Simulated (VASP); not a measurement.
# Ta (Fm-3m) in VASP: single point with LDA

Aim: the single point of Ta with LDA.

Program: VASP 6.6.1. These are calculated values, not measurements. Logs are shortened: lines on timing, memory, paths and dates and some standing lists are left out, and cuts for length are marked.

## (1) The cell of the first run

Symmetry: Fm-3m, No. 225, cubic system. Conventional cell: a = 4.141 Å, b = 4.141 Å, c = 4.141 Å, α = 90.00°, β = 90.00°, γ = 90.00°. Within 3.9 Å of Ta (site symmetry m-3m) lie 12 Ta at 2.93 Å.

This isn't the form of Ta at room conditions, which is bcc.

## (2) Single point, LDA, non-collinear spin, zero start, spin-orbit coupling

Contents of INCAR:

```
SYSTEM = Ta
PREC     = Accurate       ! precision mode
ENCUT    = 500            ! plane-wave cutoff, eV
EDIFF    = 1E-6           ! SCF threshold, eV
ISMEAR   = -1             ! smearing method
SIGMA    = 0.1            ! smearing width, eV
LREAL    = .False.        ! projectors in reciprocal space
LASPH    = .True.         ! aspherical terms in the spheres
NELM     = 200            ! most SCF steps
ALGO     = Normal         ! electronic algorithm
ISIF     = 2              ! what is computed and relaxed
LWAVE    = .False.        ! write WAVECAR
LCHARG   = .False.        ! write CHGCAR
MAGMOM   = 0 0 0          ! initial moments
LORBIT   = 11             ! projections on sites
LSORBIT  = .True.         ! spin-orbit coupling
GGA_COMPAT= .False.      
LORBMOM  = .True.       
LMAXMIX  = 4              ! l up to which the mixer works
NBANDS   = 22             ! bands
```

Contents of KPOINTS:

```
regular mesh
0
Gamma
  13 13 13
  0 0 0
```

Contents of POSCAR:

```
Ta
1.0
    0.0000000000      2.0707127538      2.0707127538
    2.0707127538      0.0000000000      2.0707127538
    2.0707127538      2.0707127538      0.0000000000
Ta
1
Direct
    0.0000000000      0.0000000000      0.0000000000
```

Potentials or basis: VASP PAW LDA potentials, release 64 (Ta_pv).

Started as:

```sh
$ cat potpaw_LDA.64/Ta_pv/POTCAR > POTCAR
$ mpirun -np 1 vasp_ncl > vasp.out
```

OUTCAR:

```text
SYSTEM = Ta
   PREC = Accurate
   ENCUT = 500
   EDIFF = 1E-6
   ISMEAR = -1
   LREAL = .False.
   LASPH = .True.
   NELM = 200
   ISIF = 2
   LORBIT = 11
   LSORBIT = .True.

 ion  position               nearest neighbor table
   1  0.000  0.000  0.000-

  LATTYP: Found a face centered cubic cell.
 ALAT       =     4.1414255076

  Lattice vectors:

 A1 = (   0.0000000000,   2.0707127538,   2.0707127538)
 A2 = (   2.0707127538,   0.0000000000,   2.0707127538)
 A3 = (   2.0707127538,   2.0707127538,   0.0000000000)

Analysis of symmetry for initial positions (statically):
=====================================================================
 Subroutine PRICEL returns:
 Original cell was already a primitive cell.

 Routine SETGRP: Setting up the symmetry group for a
 face centered cubic supercell.

 Subroutine GETGRP returns: Found 48 space group operations
 (whereof 48 operations were pure point group operations)
 out of a pool of 48 trial point group operations.

The static configuration has the point symmetry O_h .

Analysis of symmetry for dynamics (positions and initial velocities):
=====================================================================
 Subroutine PRICEL returns:
 Original cell was already a primitive cell.

 Routine SETGRP: Setting up the symmetry group for a
 face centered cubic supercell.

 Subroutine GETGRP returns: Found 48 space group operations
 (whereof 48 operations were pure point group operations)
 out of a pool of 48 trial point group operations.

The dynamic configuration has the point symmetry O_h .

Analysis of structural, dynamic, and magnetic symmetry:
=====================================================================
 Subroutine PRICEL returns:
 Original cell was already a primitive cell.

 Routine SETGRP: Setting up the symmetry group for a
 face centered cubic supercell.

 Subroutine GETGRP returns: Found 48 space group operations
 (whereof 48 operations were pure point group operations)
 out of a pool of 48 trial point group operations.

The overall configuration has the point symmetry O_h .

 Subroutine INISYM returns: Found 48 space group operations
 (whereof 48 operations are pure point group operations),
 and found     1 'primitive' translations

----------------------------------------------------------------------------------------

                                     Primitive cell

  volume of cell :      17.7578

  direct lattice vectors                    reciprocal lattice vectors
     0.000000000  2.070712754  2.070712754    -0.241462752  0.241462752  0.241462752
     2.070712754  0.000000000  2.070712754     0.241462752 -0.241462752  0.241462752
     2.070712754  2.070712754  0.000000000     0.241462752  0.241462752 -0.241462752

  length of vectors
     2.928430060  2.928430060  2.928430060     0.418225754  0.418225754  0.418225754

  position of ions in fractional coordinates (direct lattice)
     0.000000000  0.000000000  0.000000000

  ion indices of the primitive-cell ions
   primitive index   ion index
                 1           1

----------------------------------------------------------------------------------------

 KPOINTS: regular mesh

Automatic generation of k-mesh.
 Grid dimensions read from file:
 generate k-points for:   13   13   13

 Generating k-lattice:

  Cartesian coordinates                     Fractional coordinates (reciprocal lattice)
    -0.018574058  0.018574058  0.018574058     0.076923077  0.000000000  0.000000000
     0.018574058 -0.018574058  0.018574058     0.000000000  0.076923077  0.000000000
     0.018574058  0.018574058 -0.018574058     0.000000000  0.000000000  0.076923077

  Length of vectors
     0.032171212  0.032171212  0.032171212

  Shift w.r.t. Gamma in fractional coordinates (k-lattice)
     0.000000000  0.000000000  0.000000000

 Subroutine IBZKPT returns following result:
 ===========================================

 Found     84 irreducible k-points:

 Following reciprocal coordinates:
            Coordinates               Weight
  0.000000  0.000000  0.000000      1.000000
  0.076923  0.000000  0.000000      8.000000
  0.153846  0.000000  0.000000      8.000000
  0.230769  0.000000  0.000000      8.000000
  0.307692  0.000000  0.000000      8.000000
  0.384615  0.000000  0.000000      8.000000
[... 16 lines left out ...]
  0.384615  0.153846  0.000000     24.000000
  0.461538  0.153846  0.000000     24.000000
 [... further k-points ...]
   k-points           NKPTS =     84   k-points in BZ     NKDIM =     84   number of bands    NBANDS=     22
   number of dos      NEDOS =    301   number of ions     NIONS =      1
   total plane-waves  NPLWV =  13824
   dimension x,y,z NGX =    24 NGY =   24 NGZ =   24
   dimension x,y,z NGXF=    48 NGYF=   48 NGZF=   48
   ions per type =               1
   NGX,Y,Z   is equivalent  to a cutoff of  13.62, 13.62, 13.62 a.u.
   NGXF,Y,Z  is equivalent  to a cutoff of  27.25, 27.25, 27.25 a.u.
 SYSTEM =  Ta
   PREC   = accura    normal or accurate (medium, high low for compatibility)
   ISTART =      0    job   : 0-new  1-cont  2-samecut
   ICHARG =      2    charge: 1-file 2-atom 10-const
   ISPIN  =      1    spin polarized calculation?
   LNONCOLLINEAR =      T non collinear calculations
   LSORBIT =      T    spin-orbit coupling
   LASPH  =      T    aspherical Exc in radial PAW
   ENCUT  =  500.0 eV  36.75 Ry    6.06 a.u.   5.34  5.34  5.34*2*pi/ulx,y,z
   NELM   =    200;   NELMIN=  2; NELMDL= -5     # of ELM steps
   EDIFF  = 0.1E-05   stopping-criterion for ELM
   LREAL  =      F    real-space projection
   EDIFFG = 0.1E-04   stopping-criterion for IOM
   NSW    =      0    number of steps for IOM
   IBRION =     -1    ionic relax: 0-MD 1-quasi-New 2-CG
   NFREE  =      0    steps in history (QN), initial steepest desc. (CG)
   ISIF   =      2    stress and relaxation
   ISYM   =      2    0-nonsym 1-usesym 2-fastsym
   POTIM  = 0.5000    time-step for ionic-motion
   TEBEG  =    0.0;   TEEND  =   0.0 temperature during run
   PSTRESS=    0.0 pullay stress
   NELECT =      11.0000    total number of electrons
   NUPDOWN=      -1.0000    fix difference up-down
   EMIN   =  10.00;   EMAX   =-10.00  energy-range for DOS
   EFERMI =   0.00;   METHOD = LEGACY
   ISMEAR =    -1;   SIGMA  =   0.10  broadening in eV -4-tet -1-fermi 0-gaus
   EFERMI_NEDOS =   21; number of points for ismear=-14 and -15
   IALGO  =     38    algorithm
   IMIX   =      4    mixing-type and parameters
     AMIX     =   0.40;   BMIX     =  1.00
     AMIX_MAG =   1.60;   BMIX_MAG =  1.00
  volume/ion in A,a.u.               =      17.76       119.84
  Fermi-wavevector in a.u.,A,eV,Ry     =   1.395541  2.637190 26.497810  1.947534
  Thomas-Fermi vector in A             =   2.518983
   LORBIT       =     11    0 simple, 1 ext, 2 COOP (PROOUT), +10 PAW based schemes
   GGA     = CA    functional components
   LHFCALC =     F    Hartree Fock is set to
   AEXX    =    0.0000 exact exchange contribution
   IVDW    =     0    specifies the selected vdW correction
   LEPSILON=     F    determine dielectric tensor
   LRPA    =     F    only Hartree local field effects (RPA)
  energy-cutoff  :      500.00
  volume of cell :       17.76
 maximum number of plane-waves:       930
 NGX is ok and might be reduce to    24

 number of electron      11.0000000 magnetization       0.0000000      0.0000000      0.0000000

 number of electron      11.0000000 magnetization      -0.0000000     -0.0000000     -0.0000000

 number of electron      11.0000000 magnetization      -0.0000000      0.0000000      0.0000000

 number of electron      11.0000000 magnetization       0.0000000     -0.0000000     -0.0000000

 Free energy of the ion-electron system (eV)
  ---------------------------------------------------
  ext. energy  EPLUGINS =         0.00000000
  ---------------------------------------------------
  free energy    TOTEN  =       -13.30234012 eV

  energy without entropy =      -13.26280315  energy(sigma->0) =      -13.28257163

 E-fermi :   5.8657     XC(G=0): -12.8693

 val. band max:        5.8511795920   @ k =  -0.3846   0.3077   0.0000
 cond. band min:       5.8754762759   @ k =  -0.3846   0.2308   0.0769
 fundamental gap:      0.0242966839
 Fermi energy:         5.8657318615

 k-point     1 :       0.0000    0.0000    0.0000
  band No.  band energies     occupation
      1     -32.8268      1.00000
      2     -32.8268      1.00000
      3     -24.7567      1.00000
      4     -24.7567      1.00000
      5     -24.7567      1.00000
      6     -24.7567      1.00000
[... 14 lines left out ...]
     21      19.1695      0.00000
     22      19.1695      0.00000

 k-point     2 :       0.0769    0.0000    0.0000
  band No.  band energies     occupation
      1     -32.8465      1.00000
      2     -32.8465      1.00000
      3     -24.8268      1.00000
      4     -24.8268      1.00000
      5     -24.7685      1.00000
      6     -24.7685      1.00000
[... 14 lines left out ...]
     21      19.1694      0.00000
     22      19.1694      0.00000
[... 523 lines left out ...]
     21      19.1894      0.00000
     22      19.1894      0.00000

 k-point    24 :       0.4615    0.1538    0.0000
  band No.  band energies     occupation
      1     -33.1798      1.00000
      2     -33.1798      1.00000
      3     -25.7690      1.00000
      4     -25.7690      1.00000
      5     -25.0886      1.00000
      6     -25.0886      1.00000
[... 14 lines left out ...]
     21      19.1766      0.00000
     22      19.1766      0.00000

 [... further k-points ...]

------------------------ aborting loop because EDIFF is reached ----------------------------------------

  FORCE on cell =-STRESS in cart. coord.  units (eV):
  Direction    XX          YY          ZZ          XY          YZ          ZX
  --------------------------------------------------------------------------------------
  -------------------------------------------------------------------------------------
  Total        0.0382261      0.0382261      0.0382261     -0.0000000      0.0000000     -0.0000000
  in kB        3.4489025      3.4489025      3.4489025     -0.0000000      0.0000000     -0.0000000
  external PRESSURE =       3.4489025 kB  Pullay stress =       0.0000000 kB

 VOLUME and BASIS-vectors are now :
 -----------------------------------------------------------------------------
  energy-cutoff  :      500.00
  volume of cell :       17.76
      direct lattice vectors                 reciprocal lattice vectors
     0.000000000  2.070712754  2.070712754    -0.241462752  0.241462752  0.241462752
     2.070712754  0.000000000  2.070712754     0.241462752 -0.241462752  0.241462752
     2.070712754  2.070712754  0.000000000     0.241462752  0.241462752 -0.241462752

 POSITION                                       TOTAL-FORCE (eV/Angst)
 -----------------------------------------------------------------------------------
      0.00000      0.00000      0.00000         0.000000     -0.000000     -0.000000
 -----------------------------------------------------------------------------------
    total drift:                               -0.000000      0.000000      0.000000

  FREE ENERGIE OF THE ION-ELECTRON SYSTEM (eV)
  ---------------------------------------------------
  free  energy   TOTEN  =       -13.3023401160 eV

  energy  without entropy=      -13.2628031509  energy(sigma->0) =      -13.28257163

 orbital moment (x)

 # of ion     p       d       tot
 ----------------------------------------
  1         0.000  -0.000  -0.000
 ----------------------------------------
            0.000  -0.000  -0.000

 orbital moment (y)

 # of ion     p       d       tot
 ----------------------------------------
  1         0.000   0.000   0.000
 ----------------------------------------
            0.000   0.000   0.000

 orbital moment (z)

 # of ion     p       d       tot
 ----------------------------------------
  1         0.000  -0.000  -0.000
 ----------------------------------------
            0.000  -0.000  -0.000

 Spin-Orbit-Coupling matrix elements

 Ion:    1  E_soc:     -1.4697102
 l=   1
     0.0000000    -0.2199701    -0.2199701
    -0.2199701     0.0000000    -0.2199701
    -0.2199701    -0.2199701     0.0000000
 l=   2
     0.0000000    -0.0060200     0.0000000    -0.0060200    -0.0189616
    -0.0060200     0.0000000    -0.0142212    -0.0060200    -0.0047404
     0.0000000    -0.0142212     0.0000000    -0.0142212     0.0000000
    -0.0060200    -0.0060200    -0.0142212     0.0000000    -0.0047404
    -0.0189616    -0.0047404     0.0000000    -0.0047404     0.0000000
 l=   3
     0.0000000     0.0000000     0.0000000     0.0000000     0.0000000     0.0000000     0.0000000
     0.0000000     0.0000000     0.0000000     0.0000000     0.0000000     0.0000000     0.0000000
     0.0000000     0.0000000     0.0000000     0.0000000     0.0000000     0.0000000     0.0000000
     0.0000000     0.0000000     0.0000000     0.0000000     0.0000000     0.0000000     0.0000000
     0.0000000     0.0000000     0.0000000     0.0000000     0.0000000     0.0000000     0.0000000
     0.0000000     0.0000000     0.0000000     0.0000000     0.0000000     0.0000000     0.0000000
     0.0000000     0.0000000     0.0000000     0.0000000     0.0000000     0.0000000     0.0000000

 total charge

# of ion       s       p       d       tot
------------------------------------------
    1        0.388   6.178   2.412   8.978

 magnetization (x)

# of ion       s       p       d       tot
------------------------------------------
    1       -0.000  -0.000  -0.000  -0.000

 magnetization (y)

# of ion       s       p       d       tot
------------------------------------------
    1        0.000   0.000   0.000   0.000

 magnetization (z)

# of ion       s       p       d       tot
------------------------------------------
    1        0.000   0.000  -0.000  -0.000
```

Run time: 56 s. Hardware: 1 thread of Intel Xeon (Emerald Rapids), shared host; peak memory 0.2 GiB.

Results:

| Property | Result |
| --- | --- |
| Free energy | -13.3023 eV |
| Pressure | 0.3 GPa |
| Net moment | 0.00 μB per cell |
| Valence electrons inside the program's atomic spheres | Ta 8.98 |

Moments on the atoms (μB; x, y, z):
```
Ta  0.00 0.00 0.00
```
